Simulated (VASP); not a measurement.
Set up this calculation in VASP 6.6.1, as the native input.

| Quantity | Value |
| --- | --- |
| Task | single point |
| Functional | HSE06 |
| Potentials or basis | VASP PAW PBE potentials, release 64 (Ba_sv, O) |
| Cutoff | 520 eV |
| k mesh | 4 × 4 × 4 |
| Occupations | gaussian, width 0.01 eV |
| Spin | non-collinear spin, zero start, spin-orbit coupling |
| Starting moments | [[0.0, 0.0, 0.0], [0.0, 0.0, 0.0]] μB |
| Dipole correction | no |
| Grid for exact exchange (PRECFOCK) | Normal |
| Further INCAR settings | ALGO = Normal; EDIFF = 1e-06; NBANDS = 28 |
| Share of exact exchange | 0.25 |
| Screening parameter | 0.2079 1/Å |

The system is BaO.

```xyz
2
Lattice="0.0000 2.7719 2.7719 2.7719 0.0000 2.7719 2.7719 2.7719 0.0000" Properties=species:S:1:pos:R:3 pbc="T T T"
Ba    0.0000    0.0000    0.0000
O     2.7719    2.7719    2.7719
```

One way to write it, as run:

POSCAR

```
BaO
1.0
    0.0000000000      2.7719428467      2.7719428467
    2.7719428467      0.0000000000      2.7719428467
    2.7719428467      2.7719428467      0.0000000000
Ba O
1 1
Direct
    0.0000000000      0.0000000000      0.0000000000
    0.5000000000      0.5000000000      0.5000000000
```

INCAR.step1

```
PREC = Accurate ; ENCUT = 520
EDIFF = 1E-5 ; ISMEAR = 0
SIGMA = 0.01 ; LREAL = F
LASPH = T ; NELM = 200
ALGO = Normal ; ISIF = 2
LWAVE = T ; LCHARG = F
MAGMOM = 0 0 0 0 0 0 ; LORBIT = 11
LSORBIT = T ; GGA_COMPAT = F
LORBMOM = T ; GGA = PE
NBANDS = 28
```

INCAR.step2

```
PREC = Accurate ; ENCUT = 520
EDIFF = 1E-6 ; ISMEAR = 0
SIGMA = 0.01 ; LREAL = F
LASPH = T ; NELM = 200
ALGO = Normal ; ISIF = 2
LWAVE = F ; LCHARG = F
MAGMOM = 0 0 0 0 0 0 ; LORBIT = 11
LSORBIT = T ; GGA_COMPAT = F
LORBMOM = T ; GGA = PE
LHFCALC = T ; HFSCREEN = 0.2079
PRECFOCK = Normal ; ISTART = 1
NBANDS = 28
```

KPOINTS

```
regular mesh
0
Gamma
  4 4 4
```

Potentials or basis: VASP PAW PBE potentials, release 64 (Ba_sv, O).

Run with:

```console
$ cat potpaw_PBE.64/Ba_sv/POTCAR potpaw_PBE.64/O/POTCAR > POTCAR
$ cp INCAR.step1 INCAR
$ mpirun -np 1 vasp_ncl > vasp.out
$ cp INCAR.step2 INCAR
$ mpirun -np 1 vasp_ncl > vasp.out
```

Results of the run:

```yaml
Pressure: 1.1 GPa
Net_moment: 0.00 μB per cell
Valence_electrons_inside_the_program's_atomic_spheres: Ba 7.94; O 4.97
```

Caveat: the k points lie up to 0.49 Å⁻¹ apart; the PAW data sets were made with another functional, which shifts forces and pressure a little.

It took 31 min on 1 thread of Oxide Virtual Turin-like Processor, with other jobs on the host, peak memory 0.36 GiB.
